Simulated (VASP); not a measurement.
# BN (P6_3mc) in VASP: notebook

Runs on BN. Level: PBE. Tasks: single point.

All numbers are computed with VASP 6.6.1; they aren't measurements. Logs are shortened: lines on timing, memory, paths and dates and some standing lists are left out, and cuts for length are marked.

## Step 1: The cell of the first run

It takes space group P6_3mc (No. 186, hexagonal). The conventional cell has a = 2.627 Å, b = 2.627 Å, c = 3.996 Å, α = 90.00°, β = 90.00°, γ = 120.00°. B (site symmetry 3m) has 4 N at 1.45 to 1.61 Å within 1.9 Å. N (site symmetry 3m) has 4 B at 1.45 to 1.61 Å within 1.9 Å.

## Step 2: Single point, PBE

Input file INCAR:

```
SYSTEM = BN
PREC = Accurate ; ENCUT = 600
EDIFF = 1E-6 ; ISMEAR = 0
SIGMA = 0.05 ; LREAL = .False.
LASPH = .True. ; NELM = 120
ALGO = Normal ; ISIF = 2
LWAVE = .False. ; LCHARG = .False.
GGA = PE ; NBANDS = 16
GGA_COMPAT = .False.
```

Input file KPOINTS:

```
regular mesh
0
Gamma
  12 12 6
  0 0 0
```

Input file POSCAR:

```
BN
1.0
    2.6266166594      0.0000000000      0.0000000000
   -1.3133083297      2.2747167531      0.0000000000
    0.0000000000      0.0000000000      3.9961345856
B N
2 2
Direct
    0.6666666667      0.3333333333      0.9998064452
    0.3333333333      0.6666666667      0.4998064452
    0.6666666667      0.3333333333      0.6370291364
    0.3333333333      0.6666666667      0.1370291364
```

Potentials or basis: VASP PAW PBE potentials, release 64 (B, N).

The run is started by

```
> cat potpaw_PBE.64/B/POTCAR potpaw_PBE.64/N/POTCAR > POTCAR
> mpirun -np 1 vasp_std > vasp.out
```

OUTCAR:

```text
SYSTEM = BN
   PREC = Accurate
   ENCUT = 600
   EDIFF = 1E-6
   ISMEAR = 0
   LREAL = .False.
   LASPH = .True.
   NELM = 120
   ISIF = 2
   GGA = PE

 ion  position               nearest neighbor table
   1  0.667  0.333  1.000-   3 1.45   4 1.61   4 1.61   4 1.61
   2  0.333  0.667  0.500-   4 1.45   3 1.61   3 1.61   3 1.61
   3  0.667  0.333  0.637-   1 1.45   2 1.61   2 1.61   2 1.61
   4  0.333  0.667  0.137-   2 1.45   1 1.61   1 1.61   1 1.61

  LATTYP: Found a hexagonal cell.
 ALAT       =     2.6266166594
 C/A-ratio  =     1.5214000000

  Lattice vectors:

 A1 = (   2.6266166594,   0.0000000000,   0.0000000000)
 A2 = (  -1.3133083297,   2.2747167531,   0.0000000000)
 A3 = (   0.0000000000,   0.0000000000,   3.9961345856)

Analysis of symmetry for initial positions (statically):
=====================================================================
 Subroutine PRICEL returns:
 Original cell was already a primitive cell.

 Routine SETGRP: Setting up the symmetry group for a
 hexagonal supercell.

 Subroutine GETGRP returns: Found 12 space group operations
 (whereof  6 operations were pure point group operations)
 out of a pool of 24 trial point group operations.

The static configuration has the point symmetry C_3v.
 The point group associated with its full space group is C_6v.

Analysis of symmetry for dynamics (positions and initial velocities):
=====================================================================
 Subroutine PRICEL returns:
 Original cell was already a primitive cell.

 Routine SETGRP: Setting up the symmetry group for a
 hexagonal supercell.

 Subroutine GETGRP returns: Found 12 space group operations
 (whereof  6 operations were pure point group operations)
 out of a pool of 24 trial point group operations.

The dynamic configuration has the point symmetry C_3v.
 The point group associated with its full space group is C_6v.

 Subroutine INISYM returns: Found 12 space group operations
 (whereof  6 operations are pure point group operations),
 and found     1 'primitive' translations

----------------------------------------------------------------------------------------

                                     Primitive cell

  volume of cell :      23.8761

  direct lattice vectors                    reciprocal lattice vectors
     2.626616659  0.000000000  0.000000000     0.380717908  0.219807587  0.000000000
    -1.313308330  2.274716753  0.000000000     0.000000000  0.439615173  0.000000000
     0.000000000  0.000000000  3.996134586     0.000000000  0.000000000  0.250241822

  length of vectors
     2.626616659  2.626616659  3.996134586     0.439615173  0.439615173  0.250241822

  position of ions in fractional coordinates (direct lattice)
     0.666666667  0.333333333  0.999806445
     0.333333333  0.666666667  0.499806445
     0.666666667  0.333333333  0.637029136
     0.333333333  0.666666667  0.137029136

  ion indices of the primitive-cell ions
   primitive index   ion index
                 1           1
                 2           2
                 3           3
                 4           4

----------------------------------------------------------------------------------------

 KPOINTS: regular mesh

Automatic generation of k-mesh.
 Grid dimensions read from file:
 generate k-points for:   12   12    6

 Generating k-lattice:

  Cartesian coordinates                     Fractional coordinates (reciprocal lattice)
     0.031726492  0.018317299  0.000000000     0.083333333  0.000000000  0.000000000
     0.000000000  0.036634598  0.000000000     0.000000000  0.083333333  0.000000000
     0.000000000  0.000000000  0.041706970     0.000000000  0.000000000  0.166666667

  Length of vectors
     0.036634598  0.036634598  0.041706970

  Shift w.r.t. Gamma in fractional coordinates (k-lattice)
     0.000000000  0.000000000  0.000000000

 Subroutine IBZKPT returns following result:
 ===========================================

 Found     76 irreducible k-points:

 Following reciprocal coordinates:
            Coordinates               Weight
  0.000000  0.000000  0.000000      1.000000
  0.083333  0.000000  0.000000      6.000000
  0.166667  0.000000  0.000000      6.000000
  0.250000  0.000000  0.000000      6.000000
  0.333333 -0.000000  0.000000      6.000000
  0.416667  0.000000  0.000000      6.000000
[... 16 lines left out ...]
  0.250000  0.000000  0.166667     12.000000
  0.333333 -0.000000  0.166667     12.000000
 [... further k-points ...]
   k-points           NKPTS =     76   k-points in BZ     NKDIM =     76   number of bands    NBANDS=     16
   number of dos      NEDOS =    301   number of ions     NIONS =      4
   total plane-waves  NPLWV =  18432
   dimension x,y,z NGX =    24 NGY =   24 NGZ =   32
   dimension x,y,z NGXF=    48 NGYF=   48 NGZF=   64
   ions per type =               2   2
   NGX,Y,Z   is equivalent  to a cutoff of  15.19, 15.19, 13.31 a.u.
   NGXF,Y,Z  is equivalent  to a cutoff of  30.38, 30.38, 26.63 a.u.
 SYSTEM =  BN
   PREC   = accura    normal or accurate (medium, high low for compatibility)
   ISTART =      0    job   : 0-new  1-cont  2-samecut
   ICHARG =      2    charge: 1-file 2-atom 10-const
   ISPIN  =      1    spin polarized calculation?
   LNONCOLLINEAR =      F non collinear calculations
   LSORBIT =      F    spin-orbit coupling
   LASPH  =      T    aspherical Exc in radial PAW
   ENCUT  =  600.0 eV  44.10 Ry    6.64 a.u.   5.25  5.25  7.98*2*pi/ulx,y,z
   NELM   =    120;   NELMIN=  2; NELMDL= -5     # of ELM steps
   EDIFF  = 0.1E-05   stopping-criterion for ELM
   LREAL  =      F    real-space projection
   EDIFFG = 0.1E-04   stopping-criterion for IOM
   NSW    =      0    number of steps for IOM
   IBRION =     -1    ionic relax: 0-MD 1-quasi-New 2-CG
   NFREE  =      0    steps in history (QN), initial steepest desc. (CG)
   ISIF   =      2    stress and relaxation
   ISYM   =      2    0-nonsym 1-usesym 2-fastsym
   POTIM  = 0.5000    time-step for ionic-motion
   TEBEG  =    0.0;   TEEND  =   0.0 temperature during run
   PSTRESS=    0.0 pullay stress
   NELECT =      16.0000    total number of electrons
   NUPDOWN=      -1.0000    fix difference up-down
   EMIN   =  10.00;   EMAX   =-10.00  energy-range for DOS
   EFERMI =   0.00;   METHOD = LEGACY
   ISMEAR =     0;   SIGMA  =   0.05  broadening in eV -4-tet -1-fermi 0-gaus
   EFERMI_NEDOS =   21; number of points for ismear=-14 and -15
   IALGO  =     38    algorithm
   IMIX   =      4    mixing-type and parameters
     AMIX     =   0.40;   BMIX     =  1.00
     AMIX_MAG =   1.60;   BMIX_MAG =  1.00
  volume/ion in A,a.u.               =       5.97        40.28
  Fermi-wavevector in a.u.,A,eV,Ry     =   1.432606  2.707233 27.924055  2.052360
  Thomas-Fermi vector in A             =   2.552215
   LORBIT       =      0    0 simple, 1 ext, 2 COOP (PROOUT), +10 PAW based schemes
   GGA     = PE    functional components
   LHFCALC =     F    Hartree Fock is set to
   AEXX    =    0.0000 exact exchange contribution
   IVDW    =     0    specifies the selected vdW correction
   LEPSILON=     F    determine dielectric tensor
   LRPA    =     F    only Hartree local field effects (RPA)
 non-spin polarized calculation
 Gauss-broadening in eV      SIGMA  =   0.05
  energy-cutoff  :      600.00
  volume of cell :       23.88
 maximum number of plane-waves:       810
 NGX is ok and might be reduce to    24

 number of electron      16.0000000 magnetization

 Free energy of the ion-electron system (eV)
  ---------------------------------------------------
  ext. energy  EPLUGINS =         0.00000000
  ---------------------------------------------------
  free energy    TOTEN  =       -34.38581056 eV

  energy without entropy =      -34.38581056  energy(sigma->0) =      -34.38581056

 E-fermi :   7.8246     XC(G=0): -12.7434

 val. band max:        7.5912460086   @ k =   0.0000   0.0000   0.0000
 cond. band min:      12.3421365948   @ k =   0.3333   0.3333   0.0000
 fundamental gap:      4.7508905863
 Fermi energy:         7.8245694363

 k-point     1 :       0.0000    0.0000    0.0000
  band No.  band energies     occupation
      1     -12.9035      2.00000
      2      -8.1566      2.00000
      3      -3.2512      2.00000
      4       4.6941      2.00000
      5       4.6941      2.00000
      6       6.6537      2.00000
[... 8 lines left out ...]
     15      19.5045      0.00000
     16      24.4892      0.00000

 k-point     2 :       0.0833    0.0000    0.0000
  band No.  band energies     occupation
      1     -12.7632      2.00000
      2      -8.0614      2.00000
      3      -3.1187      2.00000
      4       4.0455      2.00000
      5       4.4326      2.00000
      6       6.3780      2.00000
[... 8 lines left out ...]
     15      19.7429      0.00000
     16      24.1576      0.00000

 k-point     3 :       0.1667    0.0000    0.0000
  band No.  band energies     occupation
      1     -12.3468      2.00000
      2      -7.7971      2.00000
      3      -2.7265      2.00000
      4       2.5066      2.00000
      5       3.8187      2.00000
      6       5.4490      2.00000
[... 8 lines left out ...]
     15      20.8004      0.00000
     16      23.1591      0.00000

 k-point     4 :       0.2500    0.0000    0.0000
  band No.  band energies     occupation
      1     -11.6716      2.00000
      2      -7.4433      2.00000
      3      -2.0950      2.00000
      4       0.7361      2.00000
      5       3.1318      2.00000
      6       3.9802      2.00000
[... 8 lines left out ...]
     15      22.1812      0.00000
     16      22.9227      0.00000
[... 324 lines left out ...]
 k-point    22 :       0.1667    0.0000    0.1667
  band No.  band energies     occupation
      1     -12.1663      2.00000
      2      -8.4341      2.00000
      3      -1.8609      2.00000
      4       2.7037      2.00000
      5       3.9863      2.00000
      6       4.7956      2.00000
[... 8 lines left out ...]
     15      20.3814      0.00000
     16      23.4592      0.00000

 k-point    23 :       0.2500    0.0000    0.1667
  band No.  band energies     occupation
      1     -11.4969      2.00000
      2      -7.9922      2.00000
      3      -1.4739      2.00000
      4       1.0683      2.00000
      5       3.2958      2.00000
      6       3.3077      2.00000
[... 8 lines left out ...]
     15      21.7584      0.00000
     16      23.3816      0.00000

 k-point    24 :       0.3333   -0.0000    0.1667
  band No.  band energies     occupation
      1     -10.6153      2.00000
      2      -7.5791      2.00000
      3      -1.5779      2.00000
      4       0.2795      2.00000
      5       1.7349      2.00000
      6       2.7348      2.00000
[... 8 lines left out ...]
     15      23.0934      0.00000
     16      24.1172      0.00000

 [... further k-points ...]
[... 5 lines left out ...]
  --------------------------------------------------------------------------------------
  -------------------------------------------------------------------------------------
  Total       -3.5829737     -3.5829737     10.4392108      0.0000000      0.0000000      0.0000000
  in kB     -240.4307854   -240.4307854    700.5096500      0.0000000      0.0000000      0.0000000
  external PRESSURE =      73.2160264 kB  Pullay stress =       0.0000000 kB

 VOLUME and BASIS-vectors are now :
 -----------------------------------------------------------------------------
  energy-cutoff  :      600.00
  volume of cell :       23.88
      direct lattice vectors                 reciprocal lattice vectors
     2.626616659  0.000000000  0.000000000     0.380717908  0.219807587  0.000000000
    -1.313308330  2.274716753  0.000000000     0.000000000  0.439615173  0.000000000
     0.000000000  0.000000000  3.996134586     0.000000000  0.000000000  0.250241822

 POSITION                                       TOTAL-FORCE (eV/Angst)
 -----------------------------------------------------------------------------------
      1.31331      0.75824      3.99536        -0.000000      0.000000      2.045768
     -0.00000      1.51648      1.99729         0.000000     -0.000000      2.045768
      1.31331      0.75824      2.54565         0.000000     -0.000000     -2.045768
     -0.00000      1.51648      0.54759        -0.000000      0.000000     -2.045768
 -----------------------------------------------------------------------------------
    total drift:                               -0.000000     -0.000000     -0.000213

  FREE ENERGIE OF THE ION-ELECTRON SYSTEM (eV)
  ---------------------------------------------------
  free  energy   TOTEN  =       -34.3858105640 eV

  energy  without entropy=      -34.3858105640  energy(sigma->0) =      -34.38581056
```

It took 34 s on 1 thread of Intel Xeon 8481C, shared host; peak memory 0.16 GiB.

Results:

| Quantity | Value |
| --- | --- |
| Free energy | -34.3858 eV |
| Pressure | 7.3 GPa |
| Largest force | 2.046 eV/Å |
| Band gap on the k mesh | 4.75 eV (least direct gap 7.16 eV) |

Forces in eV/Å, atoms in the order of the input:
```
B    0.000  0.000  2.046
B    0.000  0.000  2.046
N    0.000  0.000 -2.046
N    0.000  0.000 -2.046
```

Stress tensor (GPa, compression positive):
```
-24.04   0.00   0.00
  0.00 -24.04   0.00
  0.00   0.00  70.05
```

Caveat: the stress differs along the axes, from -24 to 70 GPa; forces of over 1 eV/Å act on the atoms, so gaps and moduli don't describe the material at rest. A k mesh can miss the band edges.

## Step 3: Single point, PBE

Input file INCAR:

```
SYSTEM = BN
PREC     = Accurate       ! precision mode
ENCUT    = 600            ! plane-wave cutoff, eV
EDIFF    = 1E-6           ! SCF threshold, eV
ISMEAR   = 0              ! smearing method
SIGMA    = 0.05           ! smearing width, eV
LREAL    = .False.        ! projectors in reciprocal space
LASPH    = .True.         ! aspherical terms in the spheres
NELM     = 120            ! most SCF steps
ALGO     = Normal         ! electronic algorithm
ISIF     = 2              ! what is computed and relaxed
LWAVE    = .False.        ! write WAVECAR
LCHARG   = .False.        ! write CHGCAR
GGA      = PE             ! functional
NBANDS   = 16             ! bands
GGA_COMPAT= .False.
```

Input file KPOINTS:

```
Automatic mesh
0
Gamma
  12 12 6
  0 0 0
```

Input file POSCAR:

```
BN
1.0
    2.5279428491      0.0000000000      0.0000000000
   -1.2639714246      2.1892627267      0.0000000000
    0.0000000000      0.0000000000      4.3141872663
B N
2 2
Direct
    0.6666666667      0.3333333333      0.9998064452
    0.3333333333      0.6666666667      0.4998064452
    0.6666666667      0.3333333333      0.6607002997
    0.3333333333      0.6666666667      0.1607002997
```

Potentials or basis: VASP PAW PBE potentials, release 64 (B, N).

The run is started by

```
> cat potpaw_PBE.64/B/POTCAR potpaw_PBE.64/N/POTCAR > POTCAR
> mpirun -np 1 vasp_std > vasp.out
```

Run time: 19 s. Hardware: 1 thread of Intel Xeon 8481C, shared host; peak memory 0.15 GiB.

It converged, with:

```
Free energy            : -34.1994 eV
Pressure               : 2.9 GPa
Largest force          : 4.209 eV/Å
Band gap on the k mesh : 2.65 eV (least direct gap 6.98 eV)
```

Forces in eV/Å, atoms in the order of the input:
```
B    0.000  0.000  4.209
B    0.000  0.000  4.209
N    0.000  0.000 -4.209
N    0.000  0.000 -4.209
```

Stress tensor (GPa, compression positive):
```
 10.63   0.00   0.00
  0.00  10.63   0.00
  0.00   0.00 -12.55
```

Levels at points of the mesh, in eV from the valence-band top:
```csv
k point,band 4,band 5,band 6,band 7,band 8,band 9,band 10,band 11,band 12,band 13
"(0.00, 0.00, 0.00)",-2.83,-2.29,-2.29,0.00,0.00,7.46,7.46,8.46,9.43,9.98
"(0.50, 0.00, 0.00)",-8.16,-8.10,-6.17,-5.12,-1.90,5.79,6.30,7.91,10.27,13.20
"(0.00, 0.00, 0.50)",-7.46,-1.30,-1.30,-1.30,-1.30,9.30,9.30,9.30,9.30,9.36
"(0.50, 0.00, 0.50)",-10.58,-5.21,-5.21,-3.82,-3.82,5.48,5.48,9.70,9.70,11.97
```

Caveat: the stress differs along the axes, from -13 to 11 GPa; forces of over 1 eV/Å act on the atoms, so gaps and moduli don't describe the material at rest. A k mesh can miss the band edges.

## Step 4: Single point, PBE

Input file INCAR:

```
PREC = Accurate ; ENCUT = 600
EDIFF = 1E-6 ; ISMEAR = 0
SIGMA = 0.05 ; LREAL = F
LASPH = T ; NELM = 120
ALGO = Normal ; ISIF = 2
LWAVE = F ; LCHARG = T
GGA = PE ; LELF = T
LVHAR = T ; NBANDS = 16
GGA_COMPAT = F
```

Input file KPOINTS:

```
Automatic mesh
0
Gamma
  12 12 6
```

Input file POSCAR:

```
BN
1.0
    2.5149920951      0.0000000000      0.0000000000
   -1.2574960475      2.1780470446      0.0000000000
    0.0000000000      0.0000000000      4.3587327999
B N
2 2
Direct
    0.6666666667      0.3333333333      0.9998064452
    0.3333333333      0.6666666667      0.4998064452
    0.6666666667      0.3333333333      0.6015223915
    0.3333333333      0.6666666667      0.1015223915
```

The run is started by

```
> cat potpaw_PBE.64/B/POTCAR potpaw_PBE.64/N/POTCAR > POTCAR
> mpirun -np 1 vasp_std > vasp.out
```

Run time: 43 s. Hardware: 1 thread of Intel Xeon 8481C, shared host; peak memory 0.15 GiB.

Results (log left out):

| Quantity | Value |
| --- | --- |
| Free energy | -34.5807 eV |
| Pressure | 7.3 GPa |
| Largest force | 1.425 eV/Å |
| Band gap on the k mesh | 5.51 eV (least direct gap 6.19 eV) |

Forces in eV/Å, atoms in the order of the input:
```
B    0.000  0.000 -1.425
B    0.000  0.000 -1.425
N    0.000  0.000  1.425
N    0.000  0.000  1.425
```

Stress tensor (GPa, compression positive):
```
 17.74   0.00   0.00
  0.00  17.74   0.00
  0.00   0.00 -13.60
```

Levels at points of the mesh, in eV from the valence-band top:
```tsv
k point	band 4	band 5	band 6	band 7	band 8	band 9	band 10	band 11	band 12	band 13
(0.00, 0.00, 0.00)	-2.41	-2.41	-0.86	-0.86	0.00	6.19	8.67	8.67	9.98	11.08
(0.50, 0.00, 0.00)	-8.84	-6.65	-5.37	-3.87	-3.27	6.74	7.22	10.41	11.80	12.03
(0.00, 0.00, 0.50)	-6.08	-1.70	-1.70	-1.70	-1.70	9.48	9.48	9.85	9.85	9.85
(0.50, 0.00, 0.50)	-10.44	-4.43	-4.43	-3.50	-3.50	5.72	5.72	9.10	9.10	15.05
```

Caveat: the stress differs along the axes, from -14 to 18 GPa; forces of over 1 eV/Å act on the atoms, so gaps and moduli don't describe the material at rest. A k mesh can miss the band edges.

## Step 5: Overview

| cell | gap on the mesh (eV) | pressure (GPa) | largest force (eV/Å) |
| --- | --- | --- | --- |
| a = 2.627, b = 2.627, c = 3.996 Å, angles 90.0, 90.0, 120.0°, 4 atoms, atomic positions A | 4.75 | 7.3 | 2.05 |
| a = 2.528, b = 2.528, c = 4.314 Å, angles 90.0, 90.0, 120.0°, 4 atoms, atomic positions B | 2.65 | 2.9 | 4.21 |
| a = 2.515, b = 2.515, c = 4.359 Å, angles 90.0, 90.0, 120.0°, 4 atoms, atomic positions C | 5.51 | 7.3 | 1.43 |

Alike in all rows: task single point; level PBE; potentials or basis VASP PAW PBE potentials, release 64 (B, N); no spin polarisation; k mesh 12 × 12 × 6; cutoff (eV) 600; smearing gaussian 0.05 eV.

Caveats: forces of over 1 eV/Å act on the atoms, so gaps and moduli don't describe the material at rest; the stress differs along the axes, from -24 to 70 GPa (at least some runs); the stress differs along the axes, from -13 to 11 GPa (at least some runs); the stress differs along the axes, from -14 to 18 GPa (at least some runs).

Absolute energies hang on the potentials; compare differences alone.
